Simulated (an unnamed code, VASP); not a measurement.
## One calculation of Al3Ru2, two programs

```
Al Ru
1.0
     6.45373    0.00000    0.00000
    -3.22686    5.58909    0.00000
     0.00000    0.00000    4.45641
Al Ru
6 4
Direct
  0.41083 0.08605 0.25000
  0.32478 0.41083 0.75000
  0.91395 0.32478 0.25000
  0.58917 0.91395 0.75000
  0.67522 0.58917 0.25000
  0.08605 0.67522 0.75000
  0.00000 0.00000 0.00000
  0.00000 0.00000 0.50000
  0.33333 0.66667 0.25000
  0.66667 0.33333 0.75000
```

Change from the starting cell: species swapped into the Er3Ru2 type (P6_3/m, No. 176).

Alike in both runs: functional PBE; k mesh 3 × 3 × 6; occupations gaussian, width 0.1 eV; no spin polarisation.

The unnamed code relaxed the structure, and its values are those at the end. VASP's run is a single point on that final structure, the one shown.

```csv
,VASP,unnamed code
version,VASP 6.6.1,unnamed code
potentials or method,"VASP PAW PBE potentials, release 64 (Al, Ru_pv), cutoff 520 eV","scalar-relativistic, plane waves, PAW"
valence electrons in the cell,74,82
```

|  | VASP | unnamed code | unnamed code less VASP |
| --- | --- | --- | --- |
| gap on the k mesh at the Fermi level (eV) | none | none | - |
| pressure (GPa) | -0.1 | -0.1 | -0.05 |
| rms of the force components (eV/Å) | 0.003 | 0.001 | -0.0022 |

A gap of «none» marks a metal or a gap that the smearing closes. VASP's potentials hold 74 valence electrons a cell and the unnamed code's 82, so a difference there can come from the potentials and not from the codes.

The k mesh is coarse, so the values compare programs but aren't converged.

How long it took:

|  | unnamed code | VASP |
| --- | --- | --- |
| wall time | 143 s | not given |
| run on | 1 thread | 1 core |
| processor | Intel Xeon at 2.5 GHz (Skylake/Cascade Lake) | Intel Xeon 6975P-C (Granite Rapids) |
| launch command | `dft run input.yaml --threads 1 --pin off --max-ram 2560MiB --backend cpu --events-out ev --progress --plain --runs-dir out` | `mpirun -np 1 vasp_std > vasp.out` |

Each time is that of a single run on a host shared with other jobs, which can slow it. The unnamed code's time covers its whole relaxation, of 12 steps. The unnamed code was a development build.
